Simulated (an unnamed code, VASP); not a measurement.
# YN: VASP beside the unnamed code

File POSCAR:

```
YN
1.0
    0.0000000000      2.4723888561      2.4355319754
    2.4723888561      0.0000000000      2.4355319754
    2.4723888561      2.4723888561      0.0000000000
Y N
1 1
Direct
    0.0000000000      0.0000000000      0.0000000000
    0.5000000000      0.5000000000      0.5000000000
```

Contents of INCAR.step1:

```
SYSTEM = YN
ALGO = Normal ; EDIFF = 1E-5
ENCUT = 660 ; GGA = PE
GGA_COMPAT = .False. ; ISMEAR = 0
LASPH = .True. ; LCHARG = .False.
LREAL = .False. ; LWAVE = .True.
NBANDS = 15 ; NELM = 120
PREC = Accurate ; SIGMA = 0.01
```

INCAR.step2

```
SYSTEM = YN
ALGO = Normal ; EDIFF = 1E-6
ENCUT = 660 ; GGA_COMPAT = .False.
ISIF = 2 ; ISMEAR = 0
ISTART = 1 ; LASPH = .True.
LCHARG = .True. ; LELF = .True.
LMIXTAU = .True. ; LREAL = .False.
LVHAR = .True. ; LWAVE = .False.
METAGGA = R2SCAN ; NBANDS = 15
NELM = 120 ; PREC = Accurate
SIGMA = 0.01
```

KPOINTS

```
k-points
0
Gamma
  10 10 10
  0 0 0
```

Input for the unnamed code:

```yaml
crystal:
  lattice:
    - [0.0, 2.4723888561, 2.4355319754]
    - [2.4723888561, 0.0, 2.4355319754]
    - [2.4723888561, 2.4723888561, 0.0]
  atoms:
    - { symbol: "Y", position: [0.0, 0.0, 0.0] }
    - { symbol: "N", position: [0.5, 0.5, 0.5] }
basis:
  ecutwfc: 500
kpoints:
  mp_grid: { grid: [10, 10, 10] }
  band_path:
    path:
      - [0.0, 0.0, 0.0]
      - [0.0, 0.0, 0.0]
      - [0.0, 0.0, 0.0]
      - [0.0, 0.0, 0.0]
      - [0.0, 0.0, 0.0]
      - [0.0, 0.0, 0.0]
      - [0.0, 0.0, 0.0]
      - [0.0, 0.0, 0.0]
      - [0.0, 0.0, 0.0]
      - [0.0, 0.0, 0.0]
      - [0.0, 0.0, 0.0]
      - [0.0, 0.0, 0.0]
      - [0.0, 0.0, 0.0]
      - [0.0, 0.0, 0.0]
      - [0.0, 0.0, 0.0]
      - [0.0, 0.0, 0.0]
      - [0.0, 0.0, 0.0]
      - [0.0, 0.0, 0.0]
      - [0.0, 0.0, 0.0]
      - [0.0, 0.0, 0.0]
      - [0.0, 0.0, 0.0]
      - [0.0, 0.0, 0.0]
      - [0.0, 0.0, 0.0]
      - [0.0, 0.0, 0.0]
      - [0.0, 0.0, 0.0]
      - [0.0, 0.0, 0.0]
      - [0.3, 0.3, 0.0]
      - [0.3166666667, 0.3166666667, 0.0]
      - [0.3333333333, 0.3333333333, 0.0]
      - [0.35, 0.35, 0.0]
      - [0.3666666667, 0.3666666667, 0.0]
      - [0.3833333333, 0.3833333333, 0.0]
      - [0.4, 0.4, 0.0]
      - [0.4166666667, 0.4166666667, 0.0]
      - [0.4333333333, 0.4333333333, 0.0]
      - [0.45, 0.45, 0.0]
      - [0.4666666667, 0.4666666667, 0.0]
      - [0.4833333333, 0.4833333333, 0.0]
      - [0.5, 0.5, 0.0]
      - [0.0, 0.3, 0.3]
      - [0.0, 0.3166666667, 0.3166666667]
      - [0.0, 0.3333333333, 0.3333333333]
      - [0.0, 0.35, 0.35]
      - [0.0, 0.3666666667, 0.3666666667]
      - [0.0, 0.3833333333, 0.3833333333]
      - [0.0, 0.4, 0.4]
      - [0.0, 0.4166666667, 0.4166666667]
      - [0.0, 0.4333333333, 0.4333333333]
      - [0.0, 0.45, 0.45]
      - [0.0, 0.4666666667, 0.4666666667]
      - [0.0, 0.4833333333, 0.4833333333]
      - [0.0, 0.5, 0.5]
      - [0.5, 0.5, 0.5]
      - [0.5, 0.5, 0.5]
      - [0.5, 0.5, 0.5]
      - [0.5, 0.5, 0.5]
      - [0.5, 0.5, 0.5]
      - [0.5, 0.5, 0.5]
      - [0.5, 0.5, 0.5]
      - [0.5, 0.5, 0.5]
      - [0.5, 0.5, 0.5]
      - [0.5, 0.5, 0.5]
      - [0.5, 0.5, 0.5]
      - [0.5, 0.5, 0.5]
      - [0.5, 0.5, 0.5]
      - [0.0, 0.0, 0.5]
      - [0.0, 0.0, 0.5]
      - [0.0, 0.0, 0.5]
      - [0.0, 0.0, 0.5]
      - [0.0, 0.0, 0.5]
      - [0.0, 0.0, 0.5]
      - [0.0, 0.0, 0.5]
      - [0.0, 0.0, 0.5]
      - [0.0, 0.0, 0.5]
      - [0.0, 0.0, 0.5]
      - [0.0, 0.0, 0.5]
      - [0.0, 0.0, 0.5]
      - [0.0, 0.0, 0.5]
      - [0.5, 0.5, 0.5]
      - [0.5, 0.5, 0.5]
      - [0.5, 0.5, 0.5]
      - [0.5, 0.5, 0.5]
      - [0.5, 0.5, 0.5]
      - [0.5, 0.5, 0.5]
      - [0.5, 0.5, 0.5]
      - [0.5, 0.5, 0.5]
      - [0.5, 0.5, 0.5]
      - [0.5, 0.5, 0.5]
      - [0.5, 0.5, 0.5]
      - [0.5, 0.5, 0.5]
      - [0.5, 0.5, 0.5]
      - [0.0, 0.0, 0.5]
      - [0.0, 0.0, 0.5]
      - [0.0, 0.0, 0.5]
      - [0.0, 0.0, 0.5]
      - [0.0, 0.0, 0.5]
      - [0.0, 0.0, 0.5]
      - [0.0, 0.0, 0.5]
      - [0.0, 0.0, 0.5]
      - [0.0, 0.0, 0.5]
      - [0.0, 0.0, 0.5]
      - [0.0, 0.0, 0.5]
      - [0.0, 0.0, 0.5]
      - [0.0, 0.0, 0.5]
    npoints: 1
hamiltonian:
  xc: r2scan
  pseudopotentials: { kind: paw, paw: { folder: soft_1 } }
scf:
  occupations: { method: fixed }
  n_extra_bands: 5
output:
  eigenvalues: true
```

Alike in both runs: task single point; functional r2SCAN; k mesh 10 × 10 × 10; no spin polarisation.

```csv
,VASP,unnamed code
version,VASP 6.6.1,unnamed code
potentials or method,"VASP PAW PBE potentials, release 64 (Y_sv, N), cutoff 660 eV","scalar-relativistic, plane waves, PAW"
occupations,"gaussian, width 0.01 eV",fixed
valence electrons in the cell,16,16
```

The unnamed code gave:

| Item | Value |
| --- | --- |
| gap on the k mesh at the Fermi level (eV) | 0.53 |
| least direct gap on the mesh (eV) | 0.98 |

Question: Estimate VASP's values.

Answer: gap on the k mesh at the Fermi level (eV): 0.55; least direct gap on the mesh (eV): 1.00.

VASP's potentials were made for PBE, not for r2SCAN. The unnamed code's warnings: metallic iterate.

Cost of the runs:

- unnamed code: 2.2 s of wall time on 4 threads of an Arm Neoverse V1, started by `dft run input.yaml --threads 4 --pin off --max-ram 10240MiB --backend cpu --events-out ev --progress --plain --runs-dir out`.

Each time is that of a single run on a shared host, so it is rough. A run may also have computed things that aren't shown. The unnamed code was a development build. These times show the scale of the cost.
